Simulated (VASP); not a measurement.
# Al2O3 (Al2O3 (R-3c)) (R-3c) in VASP: notebook

The runs below take Al2O3 (Al2O3 (R-3c)) through single point, with PBE.

All numbers are computed with VASP 6.6.1; they aren't measurements. Logs are shortened: lines on timing, memory, paths and dates and some standing lists are left out, and cuts for length are marked.

## 1. The cell of the first run

The structure is trigonal, space group R-3c (No. 167). Conventional cell: a = 4.808 Å, b = 4.808 Å, c = 13.123 Å, α = 90.00°, β = 90.00°, γ = 120.00°. Al (site symmetry 3) has 6 O at 1.87 to 1.99 Å within 2.5 Å. O (site symmetry 2) has 4 Al at 1.87 to 1.99 Å within 2.5 Å. Within 2.5 Å of O (site symmetry 2) lie 4 Al at 1.87 to 1.99 Å.

## 2. Single point, PBE

Contents of INCAR:

```
SYSTEM = Al2O3
PREC     = Accurate       ! precision mode
ENCUT    = 520            ! plane-wave cutoff, eV
EDIFF    = 1E-6           ! SCF threshold, eV
ISMEAR   = -1             ! smearing method
SIGMA    = 0.01           ! smearing width, eV
LREAL    = Auto         
LASPH    = .TRUE.         ! aspherical terms in the spheres
NELM     = 80             ! most SCF steps
ALGO     = Normal         ! electronic algorithm
ISIF     = 2              ! what is computed and relaxed
LWAVE    = .FALSE.        ! write WAVECAR
LCHARG   = .TRUE.         ! write CHGCAR
GGA      = PE             ! functional
LELF     = .TRUE.         ! ELF
LVHAR    = .TRUE.       
NBANDS   = 122            ! bands
```

Contents of KPOINTS:

```
Automatic mesh
0
Gamma
  1 1 1
  0.25 0.25 0.25
```

Contents of POSCAR:

```
Al2O3
1.0
    2.4039417622      1.3879164235      4.3742070937
   -4.8078835245      2.7758328471      8.7484141875
    0.0000000000     -5.5516656942      8.7484141875
Al O
16 24
Direct
    0.6478877067      0.3239438534      0.3239438534
    0.8521122933      0.4260561466      0.4260561466
    0.1478877067      0.0739438534      0.0739438534
    0.3521122933      0.1760561466      0.1760561466
    0.6478877067      0.3239438534      0.8239438534
    0.8521122933      0.4260561466      0.9260561466
    0.1478877067      0.0739438534      0.5739438534
    0.3521122933      0.1760561466      0.6760561466
    0.6478877067      0.8239438534      0.3239438534
    0.8521122933      0.9260561466      0.4260561466
    0.1478877067      0.5739438534      0.0739438534
    0.3521122933      0.6760561466      0.1760561466
    0.6478877067      0.8239438534      0.8239438534
    0.8521122933      0.9260561466      0.9260561466
    0.1478877067      0.5739438534      0.5739438534
    0.3521122933      0.6760561466      0.6760561466
    0.4438508614      0.0280745693      0.3750000000
    0.9438508614      0.1250000000      0.2780745693
    0.0561491386      0.3750000000      0.2219254307
    0.7500000000      0.2219254307      0.0280745693
    0.2500000000      0.2780745693      0.4719254307
    0.5561491386      0.4719254307      0.1250000000
    0.4438508614      0.0280745693      0.8750000000
    0.9438508614      0.1250000000      0.7780745693
    0.0561491386      0.3750000000      0.7219254307
    0.7500000000      0.2219254307      0.5280745693
    0.2500000000      0.2780745693      0.9719254307
    0.5561491386      0.4719254307      0.6250000000
    0.4438508614      0.5280745693      0.3750000000
    0.9438508614      0.6250000000      0.2780745693
    0.0561491386      0.8750000000      0.2219254307
    0.7500000000      0.7219254307      0.0280745693
    0.2500000000      0.7780745693      0.4719254307
    0.5561491386      0.9719254307      0.1250000000
    0.4438508614      0.5280745693      0.8750000000
    0.9438508614      0.6250000000      0.7780745693
    0.0561491386      0.8750000000      0.7219254307
    0.7500000000      0.7219254307      0.5280745693
    0.2500000000      0.7780745693      0.9719254307
    0.5561491386      0.9719254307      0.6250000000
```

Potentials or basis: VASP PAW PBE potentials, release 64 (Al, O).

On the command line:

```sh
$ cat potpaw_PBE.64/Al/POTCAR potpaw_PBE.64/O/POTCAR > POTCAR
$ mpirun -np 1 vasp_std > vasp.out
```

OUTCAR:

```text
SYSTEM = Al2O3
   PREC = Accurate
   ENCUT = 520
   EDIFF = 1E-6
   ISMEAR = -1
   LREAL = Auto
   LASPH = .TRUE.
   NELM = 80
   ISIF = 2
   GGA = PE

 ion  position               nearest neighbor table
   1  0.648  0.324  0.324-  21 1.87  22 1.87  18 1.87  29 1.99  26 1.99  19 1.99   2 2.68   8 2.82
                            12 2.82   4 2.82   2 3.25   6 3.25  10 3.25
   2  0.852  0.426  0.426-  21 1.87  30 1.87  28 1.87  19 1.99  26 1.99  29 1.99   1 2.68  11 2.82
                             7 2.82  15 2.82   1 3.25   5 3.25   9 3.25
   3  0.148  0.074  0.074-  20 1.87  31 1.87  23 1.87  18 1.99  27 1.99  34 1.99   4 2.68  10 2.82
                             6 2.82  14 2.82   4 3.25   8 3.25  12 3.25
   4  0.352  0.176  0.176-  20 1.87  17 1.87  19 1.87  34 1.99  27 1.99  18 1.99   3 2.68   5 2.82
                             9 2.82   1 2.82   3 3.25   7 3.25  11 3.25
   5  0.648  0.324  0.824-  27 1.87  28 1.87  24 1.87  35 1.99  20 1.99  25 1.99   6 2.68   4 2.82
                            16 2.82   8 2.82   6 3.25   2 3.25  14 3.25
   6  0.852  0.426  0.926-  27 1.87  36 1.87  22 1.87  25 1.99  20 1.99  35 1.99   5 2.68  15 2.82
                             3 2.82  11 2.82   5 3.25   1 3.25  13 3.25
   7  0.148  0.074  0.574-  26 1.87  37 1.87  17 1.87  24 1.99  21 1.99  40 1.99   8 2.68  14 2.82
                             2 2.82  10 2.82   8 3.25   4 3.25  16 3.25
   8  0.352  0.176  0.676-  26 1.87  23 1.87  25 1.87  40 1.99  21 1.99  24 1.99   7 2.68   1 2.82
                            13 2.82   5 2.82   7 3.25   3 3.25  15 3.25
   9  0.648  0.824  0.324-  33 1.87  34 1.87  30 1.87  17 1.99  38 1.99  31 1.99  10 2.68  16 2.82
[... 37 lines left out ...]
  39  0.250  0.778  0.972-  13 1.87  14 1.87  11 1.99  12 1.99
  40  0.556  0.972  0.625-  13 1.87  10 1.87   8 1.99   7 1.99

  LATTYP: Found a base centered monoclinic cell.
 ALAT       =    14.1357249094
 B/A-ratio  =     0.6802457681
 C/A-ratio  =     0.3664920514
 COS(beta)  =    -0.1016821369

  Lattice vectors:

 A1 = (   7.2118252867,  -1.3879164236,  -4.3742070938)
 A2 = (   2.4039417622,   6.9395821177,  -4.3742070938)
 A3 = (   2.4039417622,   1.3879164235,   4.3742070937)

Analysis of symmetry for initial positions (statically):
=====================================================================
 Subroutine PRICEL returns following result:

  LATTYP: Found a trigonal (rhomboedric) cell.
 ALAT       =     5.1806308201
 COS(alpha) =     0.5693617614

  Lattice vectors:

 A1 = (   2.4039417622,   1.3879164235,   4.3742070937)
 A2 = (  -2.4039417623,   1.3879164236,   4.3742070937)
 A3 = (   0.0000000000,  -2.7758328471,   4.3742070937)

   4 primitive cells build up your supercell.

 Routine SETGRP: Setting up the symmetry group for a
 base centered monoclinic supercell.

 Subroutine GETGRP returns: Found  4 space group operations
 (whereof  2 operations were pure point group operations)
 out of a pool of  4 trial point group operations.

The static configuration has the point symmetry S_2 .
 The point group associated with its full space group is C_2h.

Analysis of symmetry for dynamics (positions and initial velocities):
=====================================================================
 Subroutine PRICEL returns following result:

  LATTYP: Found a trigonal (rhomboedric) cell.
 ALAT       =     5.1806308201
 COS(alpha) =     0.5693617614

  Lattice vectors:

 A1 = (   2.4039417622,   1.3879164235,   4.3742070937)
 A2 = (  -2.4039417623,   1.3879164236,   4.3742070937)
 A3 = (   0.0000000000,  -2.7758328471,   4.3742070937)

   4 primitive cells build up your supercell.

 Routine SETGRP: Setting up the symmetry group for a
 base centered monoclinic supercell.

 Subroutine GETGRP returns: Found  4 space group operations
 (whereof  2 operations were pure point group operations)
 out of a pool of  4 trial point group operations.

The dynamic configuration has the point symmetry S_2 .
 The point group associated with its full space group is C_2h.

 Subroutine INISYM returns: Found  4 space group operations
 (whereof  2 operations are pure point group operations),
 and found     4 'primitive' translations

[... 20 lines left out ...]
     0.943850861  0.250000000  0.556149139
     0.056149139  0.750000000  0.443850861
     0.750000000  0.443850861  0.056149139
     0.250000000  0.556149139  0.943850861
     0.556149139  0.943850861  0.250000000

  ion indices of the primitive-cell ions
   primitive index   ion index
                 1           1
                 2           2
                 3           3
                 4           4
                 5          29
                 6          18
                 7          19
                 8          26
                 9          21
                10          22

----------------------------------------------------------------------------------------

 KPOINTS: Automatic mesh

Automatic generation of k-mesh.
 Grid dimensions read from file:
 generate k-points for:    1    1    1

 Generating k-lattice:

  Cartesian coordinates                     Fractional coordinates (reciprocal lattice)
     0.207991728  0.120084080  0.076204287     1.000000000  0.000000000  0.000000000
    -0.103995864  0.060042040  0.038102144     0.000000000  1.000000000 -0.000000000
    -0.000000000 -0.120084080  0.038102144    -0.000000000 -0.000000000  1.000000000

  Length of vectors
     0.251967931  0.125983966  0.125983966

  Shift w.r.t. Gamma in fractional coordinates (k-lattice)
     0.250000000  0.250000000  0.250000000

 Subroutine IBZKPT returns following result:
 ===========================================

 Found      1 irreducible k-points:

 Following reciprocal coordinates:
            Coordinates               Weight
  0.250000  0.250000  0.250000      2.000000
   k-points           NKPTS =      1   k-points in BZ     NKDIM =      1   number of bands    NBANDS=    122
   number of dos      NEDOS =    301   number of ions     NIONS =     40
   total plane-waves  NPLWV = 256000
   dimension x,y,z NGX =    40 NGY =   80 NGZ =   80
   dimension x,y,z NGXF=    80 NGYF=  160 NGZF=  160
   ions per type =              16  24
   NGX,Y,Z   is equivalent  to a cutoff of  12.84, 12.84, 12.84 a.u.
   NGXF,Y,Z  is equivalent  to a cutoff of  25.67, 25.67, 25.67 a.u.
 SYSTEM =  Al2O3
   PREC   = accura    normal or accurate (medium, high low for compatibility)
   ISTART =      0    job   : 0-new  1-cont  2-samecut
   ICHARG =      2    charge: 1-file 2-atom 10-const
   ISPIN  =      1    spin polarized calculation?
   LNONCOLLINEAR =      F non collinear calculations
   LSORBIT =      F    spin-orbit coupling
   LASPH  =      T    aspherical Exc in radial PAW
   ENCUT  =  520.0 eV  38.22 Ry    6.18 a.u.   9.63 19.27 19.27*2*pi/ulx,y,z
   NELM   =     80;   NELMIN=  2; NELMDL= -5     # of ELM steps
   EDIFF  = 0.1E-05   stopping-criterion for ELM
   LREAL  =      T    real-space projection
   EDIFFG = 0.1E-04   stopping-criterion for IOM
   NSW    =      0    number of steps for IOM
   IBRION =     -1    ionic relax: 0-MD 1-quasi-New 2-CG
   NFREE  =      0    steps in history (QN), initial steepest desc. (CG)
   ISIF   =      2    stress and relaxation
   ISYM   =      2    0-nonsym 1-usesym 2-fastsym
   POTIM  = 0.5000    time-step for ionic-motion
   TEBEG  =    0.0;   TEEND  =   0.0 temperature during run
   PSTRESS=    0.0 pullay stress
   NELECT =     192.0000    total number of electrons
   NUPDOWN=      -1.0000    fix difference up-down
   EMIN   =  10.00;   EMAX   =-10.00  energy-range for DOS
   EFERMI =   0.00;   METHOD = LEGACY
   ISMEAR =    -1;   SIGMA  =   0.01  broadening in eV -4-tet -1-fermi 0-gaus
   EFERMI_NEDOS =   21; number of points for ismear=-14 and -15
   IALGO  =     38    algorithm
   IMIX   =      4    mixing-type and parameters
     AMIX     =   0.40;   BMIX     =  1.00
     AMIX_MAG =   1.60;   BMIX_MAG =  1.00
  volume/ion in A,a.u.               =       8.76        59.09
  Fermi-wavevector in a.u.,A,eV,Ry     =   1.339808  2.531870 24.423627  1.795086
  Thomas-Fermi vector in A             =   2.468171
   LORBIT       =      0    0 simple, 1 ext, 2 COOP (PROOUT), +10 PAW based schemes
   GGA     = PE    functional components
   LHFCALC =     F    Hartree Fock is set to
   AEXX    =    0.0000 exact exchange contribution
   IVDW    =     0    specifies the selected vdW correction
   LEPSILON=     F    determine dielectric tensor
   LRPA    =     F    only Hartree local field effects (RPA)
 non-spin polarized calculation
  energy-cutoff  :      520.00
  volume of cell :      350.27
 maximum number of plane-waves:      9444
 NGX is ok and might be reduce to    40
   NGX = 19   NGY = 39   NGZ = 39

 number of electron     192.0000033 magnetization

 Free energy of the ion-electron system (eV)
  ---------------------------------------------------
  ext. energy  EPLUGINS =         0.00000000
  ---------------------------------------------------
  free energy    TOTEN  =      -299.18648523 eV

  energy without entropy =     -299.18648523  energy(sigma->0) =     -299.18648523

 E-fermi :   5.9740     XC(G=0): -11.5390

 val. band max:        5.7130711972   @ k =   0.2500   0.2500   0.2500
 cond. band min:      12.4587145815   @ k =   0.2500   0.2500   0.2500
 fundamental gap:      6.7456433843
 Fermi energy:         5.9740025618

 k-point     1 :       0.2500    0.2500    0.2500
  band No.  band energies     occupation
      1     -13.0251      2.00000
      2     -12.0155      2.00000
      3     -12.0155      2.00000
      4     -11.9642      2.00000
      5     -11.9642      2.00000
      6     -11.9562      2.00000
[... 100 lines left out ...]
    107      15.6733      0.00000
    108      15.7803      0.00000
 [bands above 108 left out]

------------------------ aborting loop because EDIFF is reached ----------------------------------------

  FORCE on cell =-STRESS in cart. coord.  units (eV):
  Direction    XX          YY          ZZ          XY          YZ          ZX
  --------------------------------------------------------------------------------------
  -------------------------------------------------------------------------------------
  Total       -0.2712082     -0.1040792     -0.3741409     -0.1447379      0.0337299      0.0584219
  in kB       -1.2405537     -0.4760766     -1.7113860     -0.6620566      0.1542864      0.2672319
  external PRESSURE =      -1.1426721 kB  Pullay stress =       0.0000000 kB

 VOLUME and BASIS-vectors are now :
 -----------------------------------------------------------------------------
  energy-cutoff  :      520.00
  volume of cell :      350.27
      direct lattice vectors                 reciprocal lattice vectors
     2.403941762  1.387916424  4.374207094     0.207991728  0.120084080  0.076204287
    -4.807883525  2.775832847  8.748414187    -0.103995864  0.060042040  0.038102144
     0.000000000 -5.551665694  8.748414187    -0.000000000 -0.120084080  0.038102144

 POSITION                                       TOTAL-FORCE (eV/Angst)
 -----------------------------------------------------------------------------------
     -0.00000     -0.00000      8.50199        -0.000489      0.000351     -0.000221
      0.00000      0.00000     11.18195        -0.000059      0.000599      0.000221
     -0.00000     -0.00000      1.94067         0.000059     -0.000599     -0.000221
      0.00000      0.00000      4.62064         0.000489     -0.000351      0.000221
     -0.00000     -2.77583     12.87619        -0.000489      0.000351     -0.000221
      0.00000     -2.77583     15.55615        -0.000059      0.000599      0.000221
[... 32 lines left out ...]
     -3.13991     -2.88902     16.40328         0.007230     -0.012523      0.000000
     -3.33595     -0.00000     16.40328         0.002246     -0.004009      0.008647
 -----------------------------------------------------------------------------------
    total drift:                                0.000000      0.000000     -0.000000

  FREE ENERGIE OF THE ION-ELECTRON SYSTEM (eV)
  ---------------------------------------------------
  free  energy   TOTEN  =      -299.1864852300 eV

  energy  without entropy=     -299.1864852300  energy(sigma->0) =     -299.18648523
```

Run time: 1.9 min. Hardware: 1 thread of Intel Xeon Platinum 8375C at 2.90GHz (Ice Lake), shared host; peak memory 0.51 GiB.

What came out:

```
Free energy            : -299.1865 eV
Pressure               : -0.1 GPa
Largest force          : 0.014 eV/Å
Band gap on the k mesh : 6.75 eV
```

Forces in eV/Å, atoms in the order of the input:
```
Al   0.000  0.000  0.000
Al   0.000  0.001  0.000
Al   0.000 -0.001  0.000
Al   0.000  0.000  0.000
Al   0.000  0.000  0.000
Al   0.000  0.001  0.000
Al   0.000 -0.001  0.000
Al   0.000  0.000  0.000
Al   0.000  0.000  0.000
Al   0.000  0.001  0.000
Al   0.000 -0.001  0.000
Al   0.000  0.000  0.000
Al   0.000  0.000  0.000
Al   0.000  0.001  0.000
Al   0.000 -0.001  0.000
Al   0.000  0.000  0.000
O   -0.002  0.004 -0.009
O    0.002 -0.004 -0.009
O   -0.002  0.004  0.009
O   -0.007  0.013  0.000
O    0.007 -0.013  0.000
O    0.002 -0.004  0.009
O   -0.002  0.004 -0.009
O    0.002 -0.004 -0.009
O   -0.002  0.004  0.009
O   -0.007  0.013  0.000
O    0.007 -0.013  0.000
O    0.002 -0.004  0.009
O   -0.002  0.004 -0.009
O    0.002 -0.004 -0.009
O   -0.002  0.004  0.009
O   -0.007  0.013  0.000
O    0.007 -0.013  0.000
O    0.002 -0.004  0.009
O   -0.002  0.004 -0.009
O    0.002 -0.004 -0.009
O   -0.002  0.004  0.009
O   -0.007  0.013  0.000
O    0.007 -0.013  0.000
O    0.002 -0.004  0.009
```

Levels at points of the mesh, in eV from the valence-band top:
| k point | band 92 | band 93 | band 94 | band 95 | band 96 | band 97 | band 98 | band 99 | band 100 | band 101 |
| --- | --- | --- | --- | --- | --- | --- | --- | --- | --- | --- |
| (0.25, 0.25, 0.25) | -0.36 | -0.26 | -0.26 | -0.01 | 0.00 | 6.75 | 9.20 | 9.20 | 9.27 | 9.27 |

Caveat: the k points lie up to 1.58 Å⁻¹ apart.

(Continued in part 2 of 2.)
